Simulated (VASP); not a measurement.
# AgCl (P2_1/m) in VASP: single point with PBE

Aim: the single point of AgCl with PBE.

Everything below comes from runs of VASP 6.6.1. Logs are shortened: lines on timing, memory, paths and dates and some standing lists are left out, and cuts for length are marked.

## Step 1: The cell of the first run

The typed cell holds 4 atoms: a = 3.969 Å, b = 3.968 Å, c = 5.612 Å, α = 90.00°, β = 89.96°, γ = 90.00°.

## Step 2: Single point, PBE

INCAR reads:

```
SYSTEM = AgCl
ALGO = Normal
EDIFF = 1E-6
ENCUT = 520
GGA = PE
ISIF = 2
ISMEAR = 0
LASPH = .True.
LCHARG = .False.
LREAL = .False.
LWAVE = .False.
NBANDS = 26
NELM = 100
PREC = Accurate
SIGMA = 0.02
```

KPOINTS reads:

```
k-points
0
Gamma
  8 8 6
  0 0 0
```

POSCAR reads:

```
AgCl
1.0
    3.9643807154      0.0000000000      0.1970802537
    0.0000000000      3.9681937658      0.0000000000
   -0.2747333338      0.0000000000      5.6048071737
Ag Cl
2 2
Direct
    0.2503417286      0.2500000000      0.2503897714
    0.7496582714      0.7500000000      0.7496102286
    0.7499408232      0.7500000000      0.2497091287
    0.2500591768      0.2500000000      0.7502908713
```

Potentials or basis: VASP PAW PBE potentials, release 64 (Ag, Cl).

Started as:

```
> cat potpaw_PBE.64/Ag/POTCAR potpaw_PBE.64/Cl/POTCAR > POTCAR
> mpirun -np 1 vasp_std > vasp.out
```

OUTCAR:

```text
SYSTEM = AgCl
   EDIFF = 1E-6
   ENCUT = 520
   GGA = PE
   ISIF = 2
   ISMEAR = 0
   LASPH = .True.
   LREAL = .False.
   NELM = 100
   PREC = Accurate

 ion  position               nearest neighbor table
   1  0.250  0.250  0.250-   3 2.81   3 2.81   4 2.81   4 2.81   3 2.81   3 2.81
   2  0.750  0.750  0.750-   4 2.81   4 2.81   3 2.81   3 2.81   4 2.81   4 2.81
   3  0.750  0.750  0.250-   1 2.81   1 2.81   2 2.81   2 2.81   1 2.81   1 2.81
   4  0.250  0.250  0.750-   2 2.81   2 2.81   1 2.81   1 2.81   2 2.81   2 2.81

  LATTYP: Found a simple monoclinic cell.
 ALAT       =     3.9692763929
 B/A-ratio  =     0.9997272483
 C/A-ratio  =     1.4137429450
 COS(beta)  =    -0.0006936100

  Lattice vectors:

 A1 = (   3.9643807154,   0.0000000000,   0.1970802537)
 A2 = (   0.0000000000,  -3.9681937658,   0.0000000000)
 A3 = (   0.2747333338,   0.0000000000,  -5.6048071737)

Analysis of symmetry for initial positions (statically):
=====================================================================
 Subroutine PRICEL returns:
 Original cell was already a primitive cell.

 Routine SETGRP: Setting up the symmetry group for a
 simple monoclinic supercell.

 Subroutine GETGRP returns: Found  4 space group operations
 (whereof  2 operations were pure point group operations)
 out of a pool of  4 trial point group operations.

The static configuration has the point symmetry S_2 .
 The point group associated with its full space group is C_2h.

Analysis of symmetry for dynamics (positions and initial velocities):
=====================================================================
 Subroutine PRICEL returns:
 Original cell was already a primitive cell.

 Routine SETGRP: Setting up the symmetry group for a
 simple monoclinic supercell.

 Subroutine GETGRP returns: Found  4 space group operations
 (whereof  2 operations were pure point group operations)
 out of a pool of  4 trial point group operations.

The dynamic configuration has the point symmetry S_2 .
 The point group associated with its full space group is C_2h.

 Subroutine INISYM returns: Found  4 space group operations
 (whereof  2 operations are pure point group operations),
 and found     1 'primitive' translations

----------------------------------------------------------------------------------------

                                     Primitive cell

  volume of cell :      88.3865

[... 92 lines left out ...]
   EDIFF  = 0.1E-05   stopping-criterion for ELM
   LREAL  =      F    real-space projection
   EDIFFG = 0.1E-04   stopping-criterion for IOM
   NSW    =      0    number of steps for IOM
   IBRION =     -1    ionic relax: 0-MD 1-quasi-New 2-CG
   NFREE  =      0    steps in history (QN), initial steepest desc. (CG)
   ISIF   =      2    stress and relaxation
   ISYM   =      2    0-nonsym 1-usesym 2-fastsym
   POTIM  = 0.5000    time-step for ionic-motion
   TEBEG  =    0.0;   TEEND  =   0.0 temperature during run
   PSTRESS=    0.0 pullay stress
   NELECT =      36.0000    total number of electrons
   NUPDOWN=      -1.0000    fix difference up-down
   EMIN   =  10.00;   EMAX   =-10.00  energy-range for DOS
   EFERMI =   0.00;   METHOD = LEGACY
   ISMEAR =     0;   SIGMA  =   0.02  broadening in eV -4-tet -1-fermi 0-gaus
   EFERMI_NEDOS =   21; number of points for ismear=-14 and -15
   IALGO  =     38    algorithm
   IMIX   =      4    mixing-type and parameters
     AMIX     =   0.40;   BMIX     =  1.00
     AMIX_MAG =   1.60;   BMIX_MAG =  1.00
  volume/ion in A,a.u.               =      22.10       149.12
  Fermi-wavevector in a.u.,A,eV,Ry     =   1.213520  2.293221 20.036367  1.472631
  Thomas-Fermi vector in A             =   2.348970
   LORBIT       =      0    0 simple, 1 ext, 2 COOP (PROOUT), +10 PAW based schemes
   GGA     = PE    functional components
   LHFCALC =     F    Hartree Fock is set to
   AEXX    =    0.0000 exact exchange contribution
   IVDW    =     0    specifies the selected vdW correction
   LEPSILON=     F    determine dielectric tensor
   LRPA    =     F    only Hartree local field effects (RPA)
 non-spin polarized calculation
 Gauss-broadening in eV      SIGMA  =   0.02
  energy-cutoff  :      520.00
  volume of cell :       88.39
 maximum number of plane-waves:      2409
 NGX is ok and might be reduce to    30

 number of electron      35.9999988 magnetization

 Free energy of the ion-electron system (eV)
  ---------------------------------------------------
  ext. energy  EPLUGINS =         0.00000000
  ---------------------------------------------------
  free energy    TOTEN  =       -10.80256113 eV

  energy without entropy =      -10.80256113  energy(sigma->0) =      -10.80256113

 E-fermi :   3.5213     XC(G=0):  -9.7801

 val. band max:        3.3766467901   @ k =   0.5000   0.0000   0.5000
 cond. band min:       4.2960455485   @ k =   0.0000   0.0000   0.0000
 fundamental gap:      0.9193987584
 Fermi energy:         3.5213405758

 k-point     1 :       0.0000    0.0000    0.0000
  band No.  band energies     occupation
      1     -11.5395      2.00000
      2     -11.1247      2.00000
      3      -0.6881      2.00000
      4       0.5052      2.00000
      5       0.5069      2.00000
      6       0.7784      2.00000
[... 685 lines left out ...]
     25      14.0850      0.00000
     26      14.0850      0.00000

 [... further k-points ...]

------------------------ aborting loop because EDIFF is reached ----------------------------------------

  FORCE on cell =-STRESS in cart. coord.  units (eV):
  Direction    XX          YY          ZZ          XY          YZ          ZX
  --------------------------------------------------------------------------------------
  -------------------------------------------------------------------------------------
  Total       -0.0792293     -0.0776356     -0.0766016      0.0000000      0.0000000     -0.0025611
  in kB       -1.4361847     -1.4072970     -1.3885533      0.0000000      0.0000000     -0.0464251
  external PRESSURE =      -1.4106783 kB  Pullay stress =       0.0000000 kB

 VOLUME and BASIS-vectors are now :
 -----------------------------------------------------------------------------
  energy-cutoff  :      520.00
  volume of cell :       88.39
      direct lattice vectors                 reciprocal lattice vectors
     3.964380715  0.000000000  0.197080254     0.251633030  0.000000000  0.012334408
     0.000000000  3.968193766  0.000000000     0.000000000  0.252003823  0.000000000
    -0.274733334  0.000000000  5.604807174    -0.008848101  0.000000000  0.177984559

 POSITION                                       TOTAL-FORCE (eV/Angst)
 -----------------------------------------------------------------------------------
      0.92366      0.99205      1.45272        -0.001701      0.000000     -0.001334
      2.76599      2.97615      4.34916         0.001701      0.000000      0.001334
      2.90445      2.97615      1.54737         0.001805      0.000000      0.002752
      0.78520      0.99205      4.25452        -0.001805      0.000000     -0.002752
 -----------------------------------------------------------------------------------
    total drift:                                0.000000     -0.000000     -0.000000

  FREE ENERGIE OF THE ION-ELECTRON SYSTEM (eV)
  ---------------------------------------------------
  free  energy   TOTEN  =       -10.8025611313 eV

  energy  without entropy=      -10.8025611313  energy(sigma->0) =      -10.80256113
```

OSZICAR:

```text
N       E                     dE             d eps       ncg     rms          rms(c)
DAV:   1     0.233185511229E+03    0.23319E+03   -0.17531E+04  6760   0.128E+03
DAV:   2     0.194244955424E+01   -0.23124E+03   -0.22017E+03  7730   0.277E+02
DAV:   3    -0.110367294084E+02   -0.12979E+02   -0.12874E+02  7894   0.665E+01
DAV:   4    -0.111823035640E+02   -0.14557E+00   -0.14544E+00  7416   0.770E+00
DAV:   5    -0.111843832663E+02   -0.20797E-02   -0.20796E-02  7820   0.949E-01    0.789E+00
DAV:   6    -0.108086192037E+02    0.37576E+00   -0.64539E-01  7276   0.790E+00    0.524E+00
DAV:   7    -0.108048547201E+02    0.37645E-02   -0.28133E-01  6938   0.293E+00    0.234E+00
DAV:   8    -0.108022158845E+02    0.26388E-02   -0.13991E-02  7242   0.100E+00    0.411E-01
DAV:   9    -0.108023981446E+02   -0.18226E-03   -0.27234E-03  7288   0.494E-01    0.575E-02
DAV:  10    -0.108025084849E+02   -0.11034E-03   -0.19555E-04  7298   0.915E-02    0.399E-02
DAV:  11    -0.108025621022E+02   -0.53617E-04   -0.62194E-05  6986   0.600E-02    0.183E-02
DAV:  12    -0.108025608250E+02    0.12773E-05   -0.54661E-06  7228   0.294E-02    0.433E-03
DAV:  13    -0.108025611313E+02   -0.30638E-06   -0.86871E-07  4862   0.652E-03
   1 F= -.10802561E+02 E0= -.10802561E+02  d E =-.210920E-26
```

stdout:

```text
POSCAR found type information on POSCAR AgCl
 POSCAR found :  2 types and       4 ions
 scaLAPACK will be used
 LDA part: xc-table for (Slater+PW92), standard interpolation
 POSCAR, INCAR and KPOINTS ok, starting setup
 FFT: planning ... GRIDC
 FFT: planning ... GRID_SOFT
 FFT: planning ... GRID
 WAVECAR not read
 entering main loop
```

It took 99 s on 1 thread of Intel Xeon 6975P-C (Granite Rapids), shared host; peak memory 0.36 GiB.

Results:

```
Free energy            : -10.8026 eV
Pressure               : -0.1 GPa
Largest force          : 0.003 eV/Å
Band gap on the k mesh : 0.92 eV
```

Forces on the atoms (eV/Å):
```
Ag  -0.002  0.000 -0.001
Ag   0.002  0.000  0.001
Cl   0.002  0.000  0.003
Cl  -0.002  0.000 -0.003
```

Levels at points of the mesh, in eV from the valence-band top:
```csv
k point,band 15,band 16,band 17,band 18,band 19,band 20,band 21,band 22
"(0.00, 0.00, 0.00)",-2.09,-1.86,-1.86,-1.80,0.92,2.44,8.08,8.52
"(0.50, 0.00, 0.00)",-1.55,-1.55,-0.07,-0.07,4.86,4.86,6.04,6.04
"(0.00, 0.50, 0.00)",-1.55,-1.55,-0.07,-0.07,4.86,4.86,6.04,6.04
"(0.50, 0.50, 0.00)",-1.86,-1.86,-1.80,-1.80,2.44,2.44,8.08,8.08
"(0.00, 0.00, 0.50)",-1.67,-1.67,-1.27,-1.26,3.36,3.36,7.41,7.43
"(0.50, 0.00, 0.50)",0.00,0.00,0.00,0.00,4.34,4.34,6.34,6.34
"(0.00, 0.50, 0.50)",0.00,0.00,0.00,0.00,4.34,4.34,6.34,6.34
"(0.50, 0.50, 0.50)",-1.86,-1.86,-1.10,-1.10,4.15,4.15,7.87,7.87
```
